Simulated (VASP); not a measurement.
# Al2InSb3 (P1) in VASP: single point with PBEsol

Aim: the single point of Al2InSb3 with PBEsol.

All numbers are computed with VASP 6.6.1; they aren't measurements. Logs are shortened: lines on timing, memory, paths and dates and some standing lists are left out, and cuts for length are marked.

## (1) The cell of the first run

The typed cell holds 6 atoms: a = 4.354 Å, b = 4.354 Å, c = 11.031 Å, α = 90.00°, β = 90.00°, γ = 120.00°.

## (2) Single point, PBEsol

Contents of INCAR:

```
SYSTEM = Al2InSb3
ALGO = Normal
EDIFF = 1E-6
ENCUT = 400
GGA = PS
GGA_COMPAT = .FALSE.
ISIF = 2
ISMEAR = -1
LASPH = .TRUE.
LCHARG = .FALSE.
LREAL = .FALSE.
LWAVE = .FALSE.
NBANDS = 26
NELECT = 28.0
NELM = 120
PREC = Accurate
SIGMA = 0.05
```

Contents of KPOINTS:

```
k-points
0
G
  4 4 2
  0 0 0
```

Contents of POSCAR:

```
Al2InSb3
1.0
    3.0786230000     -3.0786230000      0.0000000000
    0.0000000000      3.0786230000     -3.0786230000
    6.3689030000      6.3689030000      6.3689030000
In Sb Al
1 3 2
Direct
    0.9847640000      0.0415380000      0.0098070000
    0.0041960000      0.0325710000      0.2740940000
    0.3128900000      0.6459940000      0.6114940000
    0.6592490000      0.3620000000      0.9166440000
    0.3418060000      0.6872010000      0.3541730000
    0.6548430000      0.3408640000      0.6743620000
```

Potentials or basis: VASP PAW PBE potentials, release 64 (In_d, Sb, Al).

Launch:

```sh
$ cat potpaw_PBE.64/In_d/POTCAR potpaw_PBE.64/Sb/POTCAR potpaw_PBE.64/Al/POTCAR > POTCAR
$ mpirun -np 1 vasp_std > vasp.out
```

OUTCAR:

```text
SYSTEM = Al2InSb3
   EDIFF = 1E-6
   ENCUT = 400
   GGA = PS
   ISIF = 2
   ISMEAR = -1
   LASPH = .TRUE.
   LREAL = .FALSE.
   NELECT = 28.0
   NELM = 120
   PREC = Accurate

 ion  position               nearest neighbor table
   1  0.985  0.042  0.010-   4 2.64   4 2.74   4 2.76   2 2.92
   2  0.004  0.033  0.274-   5 2.62   5 2.65   5 2.72   1 2.92
   3  0.313  0.646  0.611-   6 2.54   6 2.58   6 2.71   5 2.84
   4  0.659  0.362  0.917-   1 2.64   6 2.67   1 2.74   1 2.76
   5  0.342  0.687  0.354-   2 2.62   2 2.65   2 2.72   3 2.84
   6  0.655  0.341  0.674-   3 2.54   3 2.58   4 2.67   3 2.71

  LATTYP: Found a hexagonal cell.
 ALAT       =     4.3538304000
 C/A-ratio  =     2.5336916166

  Lattice vectors:

 A1 = (   3.0786230000,  -3.0786230000,   0.0000000000)
 A2 = (   0.0000000000,   3.0786230000,  -3.0786230000)
 A3 = (   6.3689030000,   6.3689030000,   6.3689030000)

Analysis of symmetry for initial positions (statically):
=====================================================================
 Subroutine PRICEL returns:
 Original cell was already a primitive cell.

 Routine SETGRP: Setting up the symmetry group for a
 hexagonal supercell.

 Subroutine GETGRP returns: Found  1 space group operations
 (whereof  1 operations were pure point group operations)
 out of a pool of 24 trial point group operations.

The static configuration has the point symmetry C_1 .

Analysis of symmetry for dynamics (positions and initial velocities):
=====================================================================
 Subroutine PRICEL returns:
 Original cell was already a primitive cell.

 Routine SETGRP: Setting up the symmetry group for a
 hexagonal supercell.

 Subroutine GETGRP returns: Found  1 space group operations
 (whereof  1 operations were pure point group operations)
 out of a pool of 24 trial point group operations.

The dynamic configuration has the point symmetry C_1 .

 Subroutine INISYM returns: Found  1 space group operations
 (whereof  1 operations are pure point group operations),
 and found     1 'primitive' translations

----------------------------------------------------------------------------------------

                                     Primitive cell

  volume of cell :     181.0919

  direct lattice vectors                    reciprocal lattice vectors
     3.078623000 -3.078623000  0.000000000     0.216547030 -0.108273515 -0.108273515
     0.000000000  3.078623000 -3.078623000     0.108273515  0.108273515 -0.216547030
     6.368903000  6.368903000  6.368903000     0.052337637  0.052337637  0.052337637

  length of vectors
     4.353830400  4.353830400 11.031263584     0.265214864  0.265214864  0.090651446

  position of ions in fractional coordinates (direct lattice)
     0.984764000  0.041538000  0.009807000
     0.004196000  0.032571000  0.274094000
     0.312890000  0.645994000  0.611494000
     0.659249000  0.362000000  0.916644000
     0.341806000  0.687201000  0.354173000
     0.654843000  0.340864000  0.674362000

  ion indices of the primitive-cell ions
   primitive index   ion index
                 1           1
                 2           2
                 3           3
                 4           4
                 5           5
                 6           6

----------------------------------------------------------------------------------------

 KPOINTS: k-points

Automatic generation of k-mesh.
 Grid dimensions read from file:
 generate k-points for:    4    4    2

 Generating k-lattice:

  Cartesian coordinates                     Fractional coordinates (reciprocal lattice)
     0.054136757 -0.027068379 -0.027068379     0.250000000  0.000000000  0.000000000
     0.027068379  0.027068379 -0.054136757     0.000000000  0.250000000  0.000000000
     0.026168819  0.026168819  0.026168819     0.000000000  0.000000000  0.500000000

  Length of vectors
     0.066303716  0.066303716  0.045325723

  Shift w.r.t. Gamma in fractional coordinates (k-lattice)
     0.000000000  0.000000000  0.000000000

 Subroutine IBZKPT returns following result:
 ===========================================

 Found     20 irreducible k-points:

 Following reciprocal coordinates:
            Coordinates               Weight
  0.000000  0.000000  0.000000      1.000000
  0.250000  0.000000  0.000000      2.000000
  0.000000  0.250000  0.000000      2.000000
 -0.250000  0.250000  0.000000      2.000000
  0.500000  0.000000  0.000000      1.000000
  0.000000  0.500000  0.000000      1.000000
[... 12 lines left out ...]
 -0.250000  0.500000  0.500000      2.000000
  0.500000  0.250000  0.500000      2.000000
   k-points           NKPTS =     20   k-points in BZ     NKDIM =     20   number of bands    NBANDS=     26
   number of dos      NEDOS =    301   number of ions     NIONS =      6
   total plane-waves  NPLWV =  56448
   dimension x,y,z NGX =    28 NGY =   28 NGZ =   72
   dimension x,y,z NGXF=    56 NGYF=   56 NGZF=  144
   ions per type =               1   3   2
   NGX,Y,Z   is equivalent  to a cutoff of  10.69, 10.69, 10.85 a.u.
   NGXF,Y,Z  is equivalent  to a cutoff of  21.38, 21.38, 21.70 a.u.
 SYSTEM =  Al2InSb3
   PREC   = accura    normal or accurate (medium, high low for compatibility)
   ISTART =      0    job   : 0-new  1-cont  2-samecut
   ICHARG =      2    charge: 1-file 2-atom 10-const
   ISPIN  =      1    spin polarized calculation?
   LNONCOLLINEAR =      F non collinear calculations
   LSORBIT =      F    spin-orbit coupling
   LASPH  =      T    aspherical Exc in radial PAW
   ENCUT  =  400.0 eV  29.40 Ry    5.42 a.u.   7.10  7.10 17.99*2*pi/ulx,y,z
   NELM   =    120;   NELMIN=  2; NELMDL= -5     # of ELM steps
   EDIFF  = 0.1E-05   stopping-criterion for ELM
   LREAL  =      F    real-space projection
   EDIFFG = 0.1E-04   stopping-criterion for IOM
   NSW    =      0    number of steps for IOM
   IBRION =     -1    ionic relax: 0-MD 1-quasi-New 2-CG
   NFREE  =      0    steps in history (QN), initial steepest desc. (CG)
   ISIF   =      2    stress and relaxation
   ISYM   =      2    0-nonsym 1-usesym 2-fastsym
   POTIM  = 0.5000    time-step for ionic-motion
   TEBEG  =    0.0;   TEEND  =   0.0 temperature during run
   PSTRESS=    0.0 pullay stress
   NELECT =      28.0000    total number of electrons
   NUPDOWN=      -1.0000    fix difference up-down
   EMIN   =  10.00;   EMAX   =-10.00  energy-range for DOS
   EFERMI =   0.00;   METHOD = LEGACY
   ISMEAR =    -1;   SIGMA  =   0.05  broadening in eV -4-tet -1-fermi 0-gaus
   EFERMI_NEDOS =   21; number of points for ismear=-14 and -15
   IALGO  =     38    algorithm
   IMIX   =      4    mixing-type and parameters
     AMIX     =   0.40;   BMIX     =  1.00
     AMIX_MAG =   1.60;   BMIX_MAG =  1.00
  volume/ion in A,a.u.               =      30.18       203.68
  Fermi-wavevector in a.u.,A,eV,Ry     =   0.878674  1.660453 10.504627  0.772068
  Thomas-Fermi vector in A             =   1.998793
   LORBIT       =      0    0 simple, 1 ext, 2 COOP (PROOUT), +10 PAW based schemes
   GGA     = PS    functional components
   LHFCALC =     F    Hartree Fock is set to
   AEXX    =    0.0000 exact exchange contribution
   IVDW    =     0    specifies the selected vdW correction
   LEPSILON=     F    determine dielectric tensor
   LRPA    =     F    only Hartree local field effects (RPA)
 non-spin polarized calculation
  energy-cutoff  :      400.00
  volume of cell :      181.09
 maximum number of plane-waves:      3312
   NGX = 15   NGY = 15   NGZ = 35

 number of electron      27.9999996 magnetization

 Free energy of the ion-electron system (eV)
  ---------------------------------------------------
  ext. energy  EPLUGINS =         0.00000000
  ---------------------------------------------------
  free energy    TOTEN  =       -47.76160663 eV

  energy without entropy =      -47.72527329  energy(sigma->0) =      -47.74343996

 E-fermi :   3.1234     XC(G=0):  -8.0769

 val. band max:        3.1152242168   @ k =   0.0000   0.2500   0.5000
 cond. band min:       3.2142349501   @ k =  -0.2500   0.2500   0.0000
 fundamental gap:      0.0990107333
 Fermi energy:         3.1234101434

 k-point     1 :       0.0000    0.0000    0.0000
  band No.  band energies     occupation
      1      -9.6324      2.00000
      2      -9.5860      2.00000
      3      -9.5704      2.00000
      4      -9.4642      2.00000
      5      -9.4596      2.00000
      6      -6.1097      2.00000
[... 18 lines left out ...]
     25       9.1598      0.00000
     26       9.3805      0.00000

 k-point     2 :       0.2500    0.0000    0.0000
  band No.  band energies     occupation
      1      -9.6694      2.00000
      2      -9.5844      2.00000
      3      -9.5439      2.00000
      4      -9.4695      2.00000
      5      -9.4597      2.00000
      6      -5.6139      2.00000
[... 18 lines left out ...]
     25      10.0721      0.00000
     26      10.2262      0.00000

 k-point     3 :       0.0000    0.2500    0.0000
  band No.  band energies     occupation
      1      -9.6664      2.00000
      2      -9.5903      2.00000
      3      -9.5421      2.00000
      4      -9.4690      2.00000
      5      -9.4599      2.00000
      6      -5.6240      2.00000
[... 18 lines left out ...]
     25      10.1587      0.00000
     26      10.2437      0.00000

 k-point     4 :      -0.2500    0.2500    0.0000
  band No.  band energies     occupation
      1      -9.6825      2.00000
      2      -9.5640      2.00000
      3      -9.5441      2.00000
      4      -9.4729      2.00000
      5      -9.4612      2.00000
      6      -5.6062      2.00000
[... 18 lines left out ...]
     25      10.0618      0.00000
     26      10.2360      0.00000
[... 380 lines left out ...]
      1      -9.6987      2.00000
      2      -9.5795      2.00000
      3      -9.5304      2.00000
      4      -9.4748      2.00000
      5      -9.4566      2.00000
      6      -4.8035      2.00000
[... 18 lines left out ...]
     25       9.9846      0.00000
     26      10.1393      0.00000

 k-point    19 :      -0.2500    0.5000    0.5000
  band No.  band energies     occupation
      1      -9.7091      2.00000
      2      -9.5655      2.00000
      3      -9.5265      2.00000
      4      -9.4719      2.00000
      5      -9.4647      2.00000
      6      -4.7795      2.00000
[... 18 lines left out ...]
     25      10.0421      0.00000
     26      10.1691      0.00000

 k-point    20 :       0.5000    0.2500    0.5000
  band No.  band energies     occupation
      1      -9.7108      2.00000
      2      -9.5608      2.00000
      3      -9.5281      2.00000
      4      -9.4724      2.00000
      5      -9.4649      2.00000
      6      -4.7361      2.00000
[... 18 lines left out ...]
     25      10.1006      0.00000
     26      10.2577      0.00000

------------------------ aborting loop because EDIFF is reached ----------------------------------------

  FORCE on cell =-STRESS in cart. coord.  units (eV):
  Direction    XX          YY          ZZ          XY          YZ          ZX
  --------------------------------------------------------------------------------------
  -------------------------------------------------------------------------------------
  Total      -50.6062897    -50.8330580    -51.3703454     -2.6793650     -1.1638075     -0.0814501
  in kB     -447.7299755   -449.7362670   -454.4898194    -23.7051959    -10.2965760     -0.7206152
  external PRESSURE =    -450.6520206 kB  Pullay stress =       0.0000000 kB

 VOLUME and BASIS-vectors are now :
 -----------------------------------------------------------------------------
  energy-cutoff  :      400.00
  volume of cell :      181.09
      direct lattice vectors                 reciprocal lattice vectors
     3.078623000 -3.078623000  0.000000000     0.216547030 -0.108273515 -0.108273515
     0.000000000  3.078623000 -3.078623000     0.108273515  0.108273515 -0.216547030
     6.368903000  6.368903000  6.368903000     0.052337637  0.052337637  0.052337637

 POSITION                                       TOTAL-FORCE (eV/Angst)
 -----------------------------------------------------------------------------------
      3.09418     -2.84138     -0.06542         0.848127      0.233886      0.932144
      1.75860      1.83303      1.64540        -0.232327     -0.621393     -0.078616
      4.85782      4.92005      1.90577        -0.323453      0.077616     -0.643964
      7.86760      4.92290      4.72356        -0.531771      0.136644     -0.658130
      3.30799      3.31903      0.14006         0.327973      0.644784      0.042975
      6.31096      3.32832      3.24555        -0.088548     -0.471537      0.405591
 -----------------------------------------------------------------------------------
    total drift:                                0.000061      0.000079     -0.000923

  FREE ENERGIE OF THE ION-ELECTRON SYSTEM (eV)
  ---------------------------------------------------
  free  energy   TOTEN  =       -47.7616066260 eV

  energy  without entropy=      -47.7252732917  energy(sigma->0) =      -47.74343996
```

It took 68 s on 1 thread of Intel Xeon (Emerald Rapids), shared host; peak memory 0.26 GiB.

What came out:

* Free energy: -47.7616 eV
* Largest force: 1.282 eV/Å

Forces in eV/Å, atoms in the order of the input:
```
In   0.848  0.234  0.932
Sb  -0.232 -0.621 -0.079
Sb  -0.323  0.078 -0.644
Sb  -0.532  0.137 -0.658
Al   0.328  0.645  0.043
Al  -0.089 -0.472  0.406
```

Levels at points of the mesh, in eV from the Fermi level:
```csv
k point,band 12,band 13,band 14,band 15,band 16,band 17,band 18,band 19
"(0.00, 0.00, 0.00)",0.77,1.05,1.08,1.57,1.64,1.77,2.73,3.33
"(0.50, 0.00, 0.00)",-0.46,-0.39,-0.19,-0.13,0.22,0.50,3.67,3.80
"(0.00, 0.50, 0.00)",-0.54,-0.48,-0.22,-0.02,0.19,0.47,3.62,3.69
"(0.50, 0.50, 0.00)",-0.43,-0.39,-0.27,-0.12,0.17,0.55,3.65,3.79
"(0.00, 0.00, 0.50)",0.52,0.74,1.11,1.20,1.50,1.71,3.26,3.64
"(0.50, 0.00, 0.50)",-0.72,-0.69,-0.27,-0.05,0.65,0.85,3.07,3.84
"(0.00, 0.50, 0.50)",-0.82,-0.56,-0.41,-0.03,0.63,0.82,3.06,3.75
"(0.50, 0.50, 0.50)",-0.78,-0.63,-0.26,-0.09,0.69,0.82,3.09,3.84
```

Caveat: the k points lie up to 0.42 Å⁻¹ apart, too coarse for converged energies and pressures of a metal; the cell carries a net charge on a neutralising background, which shifts energy and pressure; the cell is charged against a uniform background, so pressure and absolute levels hang on convention; the PAW data sets were made with another functional, which shifts forces and pressure a little; spin-orbit coupling is left out, which moves the levels of the heavy elements.
